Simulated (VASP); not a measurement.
Input of a VASP 6.6.1 run:

POSCAR

```
Ta
1.0
   -1.6604479037      1.6604479037      1.6604479037
    1.6604479037     -1.6604479037      1.6604479037
    1.6604479037      1.6604479037     -1.6604479037
Ta
1
Direct
    0.0000000000      0.0000000000      0.0000000000
```

Contents of INCAR.step1:

```
SYSTEM = Ta
  PREC = Accurate
  ENCUT = 440
  ISMEAR = -1
  SIGMA = 0.08
  LREAL = .False.
  LASPH = .True.
  NELM = 120
  NBANDS = 12
  GGA = PE
  ALGO = Normal
  EDIFF = 1E-5
  LWAVE = .True.
  LCHARG = .False.
  GGA_COMPAT = .False.
```

INCAR.step2

```
SYSTEM = Ta
  PREC = Accurate
  ENCUT = 440
  EDIFF = 1E-8
  ISMEAR = -1
  SIGMA = 0.08
  LREAL = .False.
  LASPH = .True.
  NELM = 120
  ALGO = Normal
  ISIF = 2
  LWAVE = .False.
  LCHARG = .False.
  METAGGA = R2SCAN
  LMIXTAU = .True.
  LEFG = .True.
  NBANDS = 12
  ISTART = 1
  GGA_COMPAT = .False.
```

File KPOINTS:

```
Automatic mesh
0
Gamma
  16 16 16
  0 0 0
```

Potentials or basis: VASP PAW PBE potentials, release 64 (Ta_pv).

Run with:

```sh
$ cat potpaw_PBE.64/Ta_pv/POTCAR > POTCAR
$ cp INCAR.step1 INCAR
$ mpirun -np 1 vasp_std > vasp.out
$ cp INCAR.step2 INCAR
$ mpirun -np 1 vasp_std > vasp.out
```

Question: What does it give for the band gap on the k mesh?

Answer: Zero (an odd number of electrons rules out a gap without spin polarisation).

Question: Predict the pressure.

Answer: -1.9 GPa.

Caveat: the PAW data sets were made with another functional, which shifts forces and pressure a little; spin-orbit coupling is left out, which moves the levels of the heavy elements.

The VASP run behind this took 2 min of wall time on one MPI rank of Intel Xeon 8481C. The host was shared, so the time is rough.
